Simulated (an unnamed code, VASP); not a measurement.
**Two plane-wave programs on C**

The input POSCAR:

```
C
1.0
    3.6304586775     -0.1652646158      0.1580465884
    0.1652646158     -3.5354861576     -0.0097806820
   -0.1580465884     -0.0097806820     -3.9377441536
C
8
Direct
    0.5106975328      0.0439041250     -0.0479674716
    0.0275881363      0.4266587482     -0.0679677593
   -0.0295584980     -0.0545086697      0.4625329888
    0.4517847558      0.4593366985      0.6014217784
    0.6588284006      0.7961028668      0.7778112314
    0.1853578696      0.2628412240      0.6670585880
    0.3318883984      0.7820595968      0.3026682212
    0.8634134046      0.2836054105      0.3044424230
```

Contents of INCAR.step1:

```
SYSTEM = C
ALGO = Normal ; EDIFF = 1E-5
ENCUT = 660 ; GGA = PE
GGA_COMPAT = .FALSE. ; ISMEAR = 0
LASPH = .TRUE. ; LCHARG = .FALSE.
LREAL = .FALSE. ; LWAVE = .TRUE.
NBANDS = 26 ; NELM = 120
PREC = Accurate ; SIGMA = 0.05
```

File INCAR.step2:

```
SYSTEM = C
ALGO = Normal ; EDIFF = 1E-6
ENCUT = 660 ; GGA_COMPAT = .FALSE.
ISIF = 2 ; ISMEAR = 0
ISTART = 1 ; LASPH = .TRUE.
LCHARG = .TRUE. ; LELF = .TRUE.
LMIXTAU = .TRUE. ; LREAL = .FALSE.
LVHAR = .TRUE. ; LWAVE = .FALSE.
METAGGA = R2SCAN ; NBANDS = 26
NELM = 120 ; PREC = Accurate
SIGMA = 0.05
```

File KPOINTS:

```
k-points
0
G
  6 6 6
  0 0 0
```

Input for the unnamed code:

```yaml
crystal:
  lattice:
    - [3.6304586775, -0.1652646158, 0.1580465884]
    - [0.1652646158, -3.5354861576, -0.009780682]
    - [-0.1580465884, -0.009780682, -3.9377441536]
  atoms:
    - { symbol: C, position: [0.5106975328, 0.043904125, -0.0479674716] }
    - { symbol: C, position: [0.0275881363, 0.4266587482, -0.0679677593] }
    - { symbol: C, position: [-0.029558498, -0.0545086697, 0.4625329888] }
    - { symbol: C, position: [0.4517847558, 0.4593366985, 0.6014217784] }
    - { symbol: C, position: [0.6588284006, 0.7961028668, 0.7778112314] }
    - { symbol: C, position: [0.1853578696, 0.262841224, 0.667058588] }
    - { symbol: C, position: [0.3318883984, 0.7820595968, 0.3026682212] }
    - { symbol: C, position: [0.8634134046, 0.2836054105, 0.304442423] }
basis:
  ecutwfc: 500
kpoints:
  mp_grid: { grid: [6, 6, 6] }
hamiltonian:
  xc: r2scan
scf:
  occupations: { method: gaussian, width: 0.05 }
output:
  forces: true
  stress: true
  eigenvalues: true
```

Change from the starting cell: all atoms moved at random (sigma 0.22 Å a component), cell strained at random (sigma 0.05).

Alike in both runs: task single point; functional r2SCAN; k mesh 6 × 6 × 6; occupations gaussian, width 0.05 eV; no spin polarisation.

|  | VASP | unnamed code |
| --- | --- | --- |
| version | VASP 6.6.1 | unnamed code |
| potentials or method | VASP PAW PBE potentials, release 64 (C) | scalar-relativistic, plane waves, PAW |
| plane-wave cutoff (eV) | 660 | 500 |
| valence electrons in the cell | 32 | 32 |

|  | VASP | unnamed code | unnamed code less VASP |
| --- | --- | --- | --- |
| gap on the k mesh at the Fermi level (eV) | none | none | - |
| pressure (GPa) | 31.5 | 31.2 | -0.34 |
| traceless stress, the component that is largest in VASP (GPa) | -39.44 | -39.38 | +0.061 |
| rms of the force components (eV/Å) | 6.445 | 6.392 | -0.0525 |

VASP's potentials were made for PBE, not for r2SCAN. Atom by atom the forces differ by 0.068 eV/Å (rms over components). A gap of «none» marks a metal or a gap that the smearing closes. Both programs put the cell under a high pressure, so it lies far from rest at this level. With one functional, cell and mesh, what is left measures potentials, basis and numerics.

Time and hardware:

|  | unnamed code | VASP |
| --- | --- | --- |
| wall time | 12 s | not given |
| run on | 1 thread | 1 core |
| processor | Intel Xeon 6975P-C (Granite Rapids) | virtual AMD Turin |
| launch command | `dft run input.yaml --threads 1 --pin off --max-ram 2560MiB --backend cpu --events-out ev --progress --plain --runs-dir out` | `mpirun -np 1 vasp_std > vasp.out` |

Each run was timed once on a shared host, so it is rough. A time includes anything else that the run computed. The unnamed code was a development build.
